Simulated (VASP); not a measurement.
Set up this calculation in VASP 6.6.1, as the native input.

* Task: single point
* Functional: PBE
* Potentials or basis: VASP PAW PBE potentials, release 64 (Ni_sv_GW, N)
* Cutoff: 600 eV
* k mesh: 4 × 4 × 6
* Occupations: gaussian, width 0.1 eV
* Spin: no spin polarisation
* Dipole correction: no
* Further INCAR settings: ALGO = Normal; EDIFF = 1e-06; NBANDS = 37

The structure of NiN2 lies in POSCAR:

```
NiN2
1.0
    3.7521231753      0.0000000000      0.0000000000
    0.0000000000      4.6318035590      0.0000000000
    0.0000000000      0.0000000000      2.8657805175
Ni N
2 4
Direct
    0.5000000000      0.5000000000      0.5000000000
    0.0000000000      0.0000000000      0.0000000000
    0.3674578402      0.9154561392      0.5000000000
    0.8674578402      0.5845438608      0.0000000000
    0.6325421598      0.0845438608      0.5000000000
    0.1325421598      0.4154561392      0.0000000000
```

These files were run (other wordings do the same):

INCAR

```
SYSTEM = NiN2
PREC = Accurate
ENCUT = 600
EDIFF = 1E-6
ISMEAR = 0
SIGMA = 0.1
LREAL = .False.
LASPH = .True.
NELM = 120
ALGO = Normal
ISIF = 2
LWAVE = .False.
LCHARG = .False.
GGA = PE
NBANDS = 37
GGA_COMPAT = .False.
```

KPOINTS

```
Automatic mesh
0
Gamma
  4 4 6
  0 0 0
```

Potentials or basis: VASP PAW PBE potentials, release 64 (Ni_sv_GW, N).

Launch:

```console
$ cat potpaw_PBE.64/Ni_sv_GW/POTCAR potpaw_PBE.64/N/POTCAR > POTCAR
$ mpirun -np 1 vasp_std > vasp.out
```

It gave:

* Pressure: -2.4 GPa
* Largest force: 0.160 eV/Å
* Band gap on the k mesh: zero (bands 28 and 29 overlap by 0.20 eV)

Caveat: the k points lie up to 0.42 Å⁻¹ apart; the run has no spin polarisation.

It took 73 s on 1 thread of Intel(R) Xeon(R) 6975P-C (Granite Rapids) (shared host), peak memory 0.22 GiB.
